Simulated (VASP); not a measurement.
# La8Ga7O24 (a cell with a defect) in VASP: a series of runs

Runs on La8Ga7O24 (a cell with a defect). Level: PBEsol. Tasks: single point.

Program: VASP 6.6.1. These are calculated values, not measurements. Logs are shortened: lines on timing, memory, paths and dates and some standing lists are left out, and cuts for length are marked.

### Step 1. The cell of the first run

The cell holds a defect, 39 atoms: a = 7.729 Å, b = 7.729 Å, c = 7.729 Å, α = 90.00°, β = 90.00°, γ = 90.00°.

### Step 2. Single point, PBEsol, collinear spin

INCAR reads:

```
SYSTEM = La8Ga7O24
PREC = Accurate
ENCUT = 520
EDIFF = 1E-6
ISMEAR = -1
SIGMA = 0.05
LREAL = Auto
LASPH = .TRUE.
NELM = 200
ALGO = Normal
ISIF = 2
LWAVE = .FALSE.
LCHARG = .FALSE.
ISPIN = 2
MAGMOM = 0 0 0 0 0 0 0 0 0 0 0 0 0 0 0 0.167 0.167 0 0 0 0 0 0 0.167 0 0 0 0.167 0 0 0 0.167 0 0.167 0 0 0 0 0
LORBIT = 11
NUPDOWN = 1.0
LMAXMIX = 6
GGA = PS
NBANDS = 190
ISYM = -1
GGA_COMPAT = .FALSE.
```

KPOINTS reads:

```
explicit points
1
Reciprocal
  0.25000000   0.25000000   0.25000000 1
```

POSCAR reads:

```
La8Ga7O24
1.0
    7.7293080000      0.0000000000      0.0000000000
    0.0000000000      7.7293080000      0.0000000000
    0.0000000000      0.0000000000      7.7293080000
La Ga O
8 7 24
Direct
    0.0190590000      0.9895160000      0.0026050000
    0.9986200000      0.0280180000      0.4903720000
    0.0282160000      0.4808030000      0.0100490000
    0.9835740000      0.5090710000      0.5006860000
    0.5149650000      0.9927900000      0.0002450000
    0.4722270000      0.0187790000      0.4902590000
    0.5024080000      0.4749580000      0.0081310000
    0.4804360000      0.5095690000      0.4971490000
    0.2500390000      0.2500710000      0.7505230000
    0.2495690000      0.7502840000      0.2505250000
    0.2500870000      0.7497370000      0.7497250000
    0.7493850000      0.2504710000      0.2502130000
    0.7494810000      0.2501460000      0.7499400000
    0.7505770000      0.7509540000      0.2500810000
    0.7499720000      0.7510360000      0.7497860000
    0.2197800000      0.2240710000      0.9909880000
    0.2777180000      0.2747850000      0.5083150000
    0.2862810000      0.7853820000      0.9987430000
    0.2149010000      0.7123660000      0.5012680000
    0.7796260000      0.2916530000      0.9984100000
    0.7187010000      0.2099570000      0.5016250000
    0.6982550000      0.7189120000      0.9997700000
    0.8023700000      0.7835170000      0.5002600000
    0.9889490000      0.2814740000      0.2847420000
    0.9980330000      0.2797990000      0.7130540000
    0.9983320000      0.7202860000      0.2073390000
    0.0006210000      0.7184350000      0.7979050000
    0.5095680000      0.2221130000      0.2155940000
    0.5014900000      0.2210170000      0.7865150000
    0.5020020000      0.7794470000      0.2921800000
    0.4994490000      0.7820750000      0.7021310000
    0.2223160000      0.9903660000      0.2798920000
    0.2192780000      0.9978500000      0.7141770000
    0.2795750000      0.5096130000      0.2195800000
    0.2809090000      0.5018630000      0.7850390000
    0.7781160000      0.9989820000      0.2093530000
    0.7820070000      0.0007640000      0.7934480000
    0.7217490000      0.5028070000      0.2910840000
    0.7177940000      0.5005680000      0.7069150000
```

Potentials or basis: VASP PAW PBE potentials, release 64 (La, Ga_d, O).

Started as:

```sh
$ cat potpaw_PBE.64/La/POTCAR potpaw_PBE.64/Ga_d/POTCAR potpaw_PBE.64/O/POTCAR > POTCAR
$ mpirun -np 1 vasp_std > vasp.out
```

OUTCAR:

```text
SYSTEM = La8Ga7O24
   PREC = Accurate
   ENCUT = 520
   EDIFF = 1E-6
   ISMEAR = -1
   LREAL = Auto
   LASPH = .TRUE.
   NELM = 200
   ISIF = 2
   ISPIN = 2
   LORBIT = 11
   NUPDOWN = 1.0
   GGA = PS
   ISYM = -1

 ion  position               nearest neighbor table
   1  0.019  0.990  0.003-  16 2.39  37 2.45  36 2.46  18 2.60  26 2.62  27 2.63  32 2.66  33 2.71
                            10 3.20  11 3.23
   2  0.999  0.028  0.490-  32 2.39  23 2.42  33 2.44  24 2.52  21 2.58  25 2.60  36 2.77  12 3.18
                            13 3.27   9 3.28   6 3.66
   3  0.028  0.481  0.010-  26 2.41  20 2.42  27 2.47  16 2.48  34 2.54  35 2.62  24 2.64  25 2.78
                             9 3.18  10 3.27   7 3.67
   4  0.984  0.509  0.501-  19 2.38  25 2.42  24 2.43  23 2.54  38 2.59  39 2.60  26 2.80  27 2.81
                            15 3.23  14 3.24
   5  0.515  0.993  0.000-  18 2.39  29 2.42  28 2.43  22 2.55  36 2.60  37 2.61  30 2.80  31 2.82
                            15 3.25  14 3.25
   6  0.472  0.019  0.490-  30 2.41  21 2.41  31 2.46  17 2.49  32 2.53  33 2.62  28 2.66  29 2.78
                             9 3.19  10 3.27   2 3.66
   7  0.502  0.475  0.008-  34 2.39  22 2.42  35 2.44  28 2.53  20 2.57  29 2.61  38 2.78  12 3.19
                            13 3.26   9 3.28   3 3.67
   8  0.480  0.510  0.497-  17 2.40  39 2.45  38 2.45  19 2.58  30 2.62  31 2.64  34 2.65  35 2.71
                            10 3.21  11 3.23
   9  0.250  0.250  0.751-  16 1.88  17 1.89  29 1.98  35 1.98  25 1.98  33 1.98   3 3.18   6 3.19
[... 9 lines left out ...]
  14  0.751  0.751  0.250-  36 1.95  38 1.96  26 1.96  30 1.96  23 1.99  22 1.99   4 3.24   5 3.25

  15  0.750  0.751  0.750-  37 1.98  39 1.98  31 1.99  23 1.99  22 1.99  27 1.99   4 3.23   5 3.25

  16  0.220  0.224  0.991-   9 1.88   1 2.39   3 2.48
  17  0.278  0.275  0.508-   9 1.89   8 2.40   6 2.49
  18  0.286  0.785  0.999-  11 1.96  10 1.99   5 2.39   1 2.60
  19  0.215  0.712  0.501-  11 1.96  10 1.98   4 2.38   8 2.58
  20  0.780  0.292  0.998-  13 1.96  12 1.99   3 2.42   7 2.57
  21  0.719  0.210  0.502-  13 1.96  12 1.98   6 2.41   2 2.58
  22  0.698  0.719  1.000-  15 1.99  14 1.99   7 2.42   5 2.55
  23  0.802  0.784  0.500-  15 1.99  14 1.99   2 2.42   4 2.54
  24  0.989  0.281  0.285-  12 1.89   4 2.43   2 2.52   3 2.64
  25  0.998  0.280  0.713-  13 1.96   9 1.98   4 2.42   2 2.60   3 2.78
  26  0.998  0.720  0.207-  14 1.96  10 1.98   3 2.41   1 2.62   4 2.80
  27  0.001  0.718  0.798-  11 1.98  15 1.99   3 2.47   1 2.63   4 2.81
  28  0.510  0.222  0.216-  12 1.89   5 2.43   7 2.53   6 2.66
  29  0.501  0.221  0.787-  13 1.95   9 1.98   5 2.42   7 2.61   6 2.78
  30  0.502  0.779  0.292-  14 1.96  10 1.99   6 2.41   8 2.62   5 2.80
  31  0.499  0.782  0.702-  11 1.98  15 1.99   6 2.46   8 2.64   5 2.82
  32  0.222  0.990  0.280-  10 1.88   2 2.39   6 2.53   1 2.66
  33  0.219  0.998  0.714-  11 1.95   9 1.98   2 2.44   6 2.62   1 2.71
  34  0.280  0.510  0.220-  10 1.89   7 2.39   3 2.54   8 2.65
  35  0.281  0.502  0.785-  11 1.95   9 1.98   7 2.44   3 2.62   8 2.71
  36  0.778  0.999  0.209-  14 1.95  12 1.98   1 2.46   5 2.60   2 2.77
  37  0.782  0.001  0.793-  13 1.97  15 1.98   1 2.45   5 2.61
[... 191 lines left out ...]
      1     -23.4658      1.00000
      2     -23.4279      1.00000
      3     -23.4070      1.00000
      4     -23.3767      1.00000
      5     -23.3644      1.00000
      6     -23.3419      1.00000
[... 165 lines left out ...]
    172      11.4079      0.00000
    173      11.4246      0.00000
 Fermi energy:         6.3472881668

 spin component 2

 k-point     1 :       0.2500    0.2500    0.2500
  band No.  band energies     occupation
      1     -23.4659      1.00000
      2     -23.4281      1.00000
      3     -23.4071      1.00000
      4     -23.3770      1.00000
      5     -23.3648      1.00000
      6     -23.3422      1.00000
[... 165 lines left out ...]
    172      11.4087      0.00000
    173      11.4259      0.00000
 [bands above 173 left out]

------------------------ aborting loop because EDIFF is reached ----------------------------------------

  FORCE on cell =-STRESS in cart. coord.  units (eV):
  Direction    XX          YY          ZZ          XY          YZ          ZX
  --------------------------------------------------------------------------------------
  -------------------------------------------------------------------------------------
  Total        8.1159715      7.8179080      8.3528400      1.3550303      1.8237287     -0.3643743
  in kB       28.1597799     27.1255963     28.9816364      4.7015141      6.3277451     -1.2642602
  external PRESSURE =      28.0890042 kB  Pullay stress =       0.0000000 kB

 VOLUME and BASIS-vectors are now :
 -----------------------------------------------------------------------------
  energy-cutoff  :      520.00
  volume of cell :      461.77
      direct lattice vectors                 reciprocal lattice vectors
     7.729308000  0.000000000  0.000000000     0.129377688  0.000000000  0.000000000
     0.000000000  7.729308000  0.000000000     0.000000000  0.129377688  0.000000000
     0.000000000  0.000000000  7.729308000     0.000000000  0.000000000  0.129377688

 POSITION                                       TOTAL-FORCE (eV/Angst)
 -----------------------------------------------------------------------------------
      0.14731      7.64827      0.02013         0.041097      0.071497      0.088138
      7.71864      0.21656      3.79024         0.045825      0.081464     -0.098575
      0.21809      3.71627      0.07767         0.035964     -0.108590      0.071548
      7.60235      3.93477      3.86996         0.053496     -0.088330     -0.099712
      3.98032      7.67358      0.00189        -0.050161      0.075037      0.126643
      3.64999      0.14515      3.78936        -0.062160      0.113346     -0.093147
[... 31 lines left out ...]
      5.57862      3.88635      2.24988        -0.070331      0.054799      0.019626
      5.54805      3.86904      5.46396        -0.005145      0.021379     -0.000745
 -----------------------------------------------------------------------------------
    total drift:                                0.002328     -0.004154     -0.002521

  FREE ENERGIE OF THE ION-ELECTRON SYSTEM (eV)
  ---------------------------------------------------
  free  energy   TOTEN  =      -293.0676552815 eV

  energy  without entropy=     -292.8558823722  energy(sigma->0) =     -292.96176883

 total charge

# of ion       s       p       d       f       tot
--------------------------------------------------
    1        2.028   5.687   0.601   0.222   8.539
    2        2.030   5.686   0.612   0.226   8.554
    3        2.031   5.686   0.614   0.228   8.559
    4        2.029   5.686   0.619   0.228   8.562
    5        2.029   5.685   0.615   0.226   8.554
    6        2.031   5.686   0.615   0.228   8.560
[... 31 lines left out ...]
   38        1.559   3.461   0.000   0.000   5.020
   39        1.555   3.460   0.000   0.000   5.016
--------------------------------------------------
tot         58.464 133.858  77.020   1.806 271.148

 magnetization (x)

# of ion       s       p       d       f       tot
--------------------------------------------------
    1       -0.000   0.001  -0.002  -0.000  -0.001
    2       -0.000   0.001  -0.003  -0.000  -0.002
    3       -0.000  -0.000  -0.002  -0.000  -0.003
    4       -0.000   0.002  -0.002  -0.000  -0.001
    5       -0.000   0.001  -0.001  -0.000  -0.001
    6       -0.000   0.001  -0.002  -0.000  -0.002
[... 31 lines left out ...]
   38        0.001   0.038   0.000   0.000   0.038
   39       -0.000  -0.000   0.000   0.000  -0.000
--------------------------------------------------
tot          0.002   0.847   0.036  -0.002   0.883
```

stdout:

```text
POSCAR found type information on POSCAR LaGaO
 POSCAR found :  3 types and      39 ions
 scaLAPACK will be used
 -----------------------------------------------------------------------------
|                                                                             |
|                                                                             |
|     You enforced a specific xc type in the INCAR file but a different       |
|     I HOPE YOU KNOW WHAT YOU ARE DOING!                                     |
|                                                                             |
 -----------------------------------------------------------------------------

 LDA part: xc-table for (Slater+PW92), standard interpolation
 POSCAR, INCAR and KPOINTS ok, starting setup
 FFT: planning ... GRIDC
 FFT: planning ... GRID_SOFT
 FFT: planning ... GRID
 WAVECAR not read
 entering main loop
```

Run time: 16 min. Hardware: 1 thread of Intel Xeon Platinum 8488C (Sapphire Rapids), shared host; peak memory 0.79 GiB.

What came out:

```
Free energy                                           : -293.0677 eV
Pressure                                              : 2.8 GPa
Largest force                                         : 0.170 eV/Å
Net moment                                            : 1.00 μB per cell
Site moments                                          : La -0.00; Ga +0.01, +0.00, -0.00 (each value once); O +0.06, +0.07, +0.05, +0.04, +0.01, +0.03, +0.00, +0.12, -0.00, +0.02, +0.14 (each value once) μB
Valence electrons inside the program's atomic spheres : La 8.54, 8.55, 8.56 (each value once); Ga 11.87, 11.86, 11.77, 11.75, 11.69 (each value once); O 4.97, 4.96, 5.02, 5.03, 5.01 (each value once)
```

Forces on the atoms (eV/Å):
```
La   0.041  0.071  0.088
La   0.046  0.081 -0.099
La   0.036 -0.109  0.072
La   0.053 -0.088 -0.100
La  -0.050  0.075  0.127
La  -0.062  0.113 -0.093
La  -0.034 -0.070  0.151
La  -0.049 -0.089 -0.133
Ga  -0.023  0.000 -0.076
Ga   0.033 -0.051 -0.018
Ga  -0.007  0.016  0.010
Ga  -0.022  0.035 -0.032
Ga   0.037  0.022  0.010
Ga  -0.033 -0.021  0.005
Ga   0.001 -0.008  0.006
O   -0.042 -0.010  0.016
O    0.069 -0.002  0.049
O   -0.005  0.025 -0.052
O   -0.013  0.015  0.045
O    0.089  0.044 -0.054
O   -0.057 -0.051  0.050
O   -0.014  0.015 -0.039
O    0.024 -0.004  0.035
O   -0.004 -0.032 -0.003
O   -0.084  0.018  0.017
O   -0.040  0.011  0.004
O   -0.049 -0.009 -0.007
O    0.047 -0.015 -0.012
O    0.051 -0.029 -0.013
O    0.046  0.017  0.017
O    0.053  0.005  0.013
O   -0.058 -0.015  0.044
O   -0.026 -0.063  0.000
O    0.014  0.060 -0.037
O    0.031  0.057  0.013
O    0.081 -0.060 -0.027
O   -0.004 -0.032  0.002
O   -0.070  0.055  0.020
O   -0.005  0.021 -0.001
```

Caveat: the PAW data sets were made with another functional, which shifts forces and pressure a little; the total moment is fixed, so each spin has its own Fermi level and the state may be an excited one.

### Step 3. Single point, PBEsol, collinear spin

INCAR reads:

```
SYSTEM = La8Ga7O24
PREC     = Accurate       ! precision mode
ENCUT    = 520            ! plane-wave cutoff, eV
EDIFF    = 1E-6           ! SCF threshold, eV
ISMEAR   = -1             ! smearing method
SIGMA    = 0.05           ! smearing width, eV
LREAL    = Auto         
LASPH    = .TRUE.         ! aspherical terms in the spheres
NELM     = 200            ! most SCF steps
ALGO     = Normal         ! electronic algorithm
ISIF     = 2              ! what is computed and relaxed
LWAVE    = .FALSE.        ! write WAVECAR
LCHARG   = .FALSE.        ! write CHGCAR
ISPIN    = 2              ! spin polarisation
MAGMOM   = 0 0 0 0 0 0 0 0 0 0 0 0 0 0 0 0.333 0.333 0 0 0 0 0 0 0.333 0 0 0 0.333 0 0 0 0.333 0 0.333 0 0 0 0 0 ! initial moments
LORBIT   = 11             ! projections on sites
NUPDOWN  = 2.0            ! fixed moment
LMAXMIX  = 6              ! l up to which the mixer works
GGA      = PS             ! functional
NBANDS   = 190            ! bands
NELECT   = 322.0        
ISYM     = -1           
GGA_COMPAT= .FALSE.
```

KPOINTS is that of step 2.

POSCAR reads:

```
La8Ga7O24
1.0
    7.7293080000      0.0000000000      0.0000000000
    0.0000000000      7.7293080000      0.0000000000
    0.0000000000      0.0000000000      7.7293080000
La Ga O
8 7 24
Direct
    0.0184390000      0.9905530000      0.0030680000
    0.9980620000      0.0277110000      0.4909580000
    0.0273900000      0.4814580000      0.0092690000
    0.9860360000      0.5104470000      0.5010590000
    0.5151740000      0.9925600000      0.9995850000
    0.4716730000      0.0166780000      0.4914970000
    0.5016170000      0.4767350000      0.0078570000
    0.4824710000      0.5080190000      0.4970550000
    0.2496690000      0.2496460000      0.7513130000
    0.2507040000      0.7500840000      0.2502440000
    0.2510520000      0.7503270000      0.7500440000
    0.7485410000      0.2498950000      0.2502030000
    0.7490470000      0.2506350000      0.7493550000
    0.7509230000      0.7510920000      0.2506340000
    0.7497880000      0.7504400000      0.7491030000
    0.2188680000      0.2280750000      0.9924900000
    0.2758880000      0.2725010000      0.5073860000
    0.2867450000      0.7820890000      0.9989490000
    0.2173520000      0.7159500000      0.5013400000
    0.7786440000      0.2914980000      0.9983410000
    0.7175050000      0.2090340000      0.5010890000
    0.7001490000      0.7191420000      0.9996260000
    0.8031690000      0.7822470000      0.5004040000
    0.9883490000      0.2815930000      0.2847170000
    0.9976320000      0.2792960000      0.7132500000
    0.9990550000      0.7227760000      0.2082330000
    0.0006410000      0.7206890000      0.7964730000
    0.5080470000      0.2240330000      0.2148550000
    0.5012590000      0.2215500000      0.7850260000
    0.5027500000      0.7764970000      0.2914050000
    0.5002740000      0.7800640000      0.7038090000
    0.2226090000      0.9906990000      0.2784900000
    0.2196020000      0.9982130000      0.7175860000
    0.2766560000      0.5085510000      0.2212600000
    0.2792890000      0.5016360000      0.7818030000
    0.7762960000      0.9987920000      0.2092530000
    0.7804980000      0.0005700000      0.7936960000
    0.7252980000      0.5024090000      0.2907540000
    0.7192750000      0.5001230000      0.7071400000
```

Potentials or basis: VASP PAW PBE potentials, release 64 (La, Ga_d, O).

Started as:

```sh
$ cat potpaw_PBE.64/La/POTCAR potpaw_PBE.64/Ga_d/POTCAR potpaw_PBE.64/O/POTCAR > POTCAR
$ mpirun -np 1 vasp_std > vasp.out
```

Wall time 18 min (1 thread of Intel Xeon Platinum 8488C (Sapphire Rapids), shared host); peak memory 0.78 GiB.

The run converged. Its results:

* Free energy: -299.3632 eV
* Largest force: 0.188 eV/Å
* Net moment: 2.00 μB per cell
* Site moments: La -0.00; Ga +0.02, +0.01, +0.00, -0.00 (each value once); O +0.11, +0.18, +0.07, +0.05, +0.04, +0.01, +0.20, -0.00, +0.03, +0.06 (each value once) μB
* Valence electrons inside the program's atomic spheres: La 8.51, 8.52, 8.53, 8.50 (each value once); Ga 11.85, 11.76, 11.84, 11.74, 11.69 (each value once); O 4.95, 4.94, 5.01, 5.00, 5.02 (each value once)

Forces on the atoms (eV/Å):
```
La  -0.004  0.015  0.071
La   0.058  0.076 -0.074
La  -0.050  0.005  0.093
La   0.064 -0.136 -0.113
La  -0.025  0.064  0.111
La  -0.026  0.119 -0.105
La  -0.013 -0.083  0.112
La  -0.072 -0.088 -0.113
Ga  -0.012  0.037 -0.118
Ga  -0.033 -0.030 -0.020
Ga  -0.056 -0.033  0.019
Ga  -0.009  0.054 -0.024
Ga   0.051 -0.033  0.022
Ga   0.023 -0.051 -0.050
Ga   0.055  0.027  0.070
O    0.029 -0.049  0.026
O    0.050 -0.017  0.017
O    0.015  0.012 -0.025
O   -0.011  0.043  0.012
O    0.034  0.028 -0.041
O   -0.023 -0.054  0.051
O   -0.024  0.005 -0.010
O   -0.042  0.021  0.025
O    0.050 -0.048  0.002
O   -0.044 -0.010  0.025
O   -0.020  0.019 -0.008
O   -0.011 -0.032  0.015
O    0.040 -0.031  0.014
O   -0.040 -0.009  0.009
O    0.000  0.005  0.027
O    0.025  0.031 -0.031
O   -0.010  0.041  0.040
O    0.021  0.003 -0.020
O    0.057  0.006 -0.015
O    0.028  0.006  0.025
O    0.060 -0.010 -0.003
O   -0.006 -0.002 -0.043
O   -0.114  0.059  0.027
O   -0.017  0.040  0.000
```

Caveat: the cell carries a net charge on a neutralising background, which shifts energy and pressure; the cell is charged against a uniform background, so pressure and absolute levels hang on convention; the PAW data sets were made with another functional, which shifts forces and pressure a little; the total moment is fixed, so each spin has its own Fermi level and the state may be an excited one.
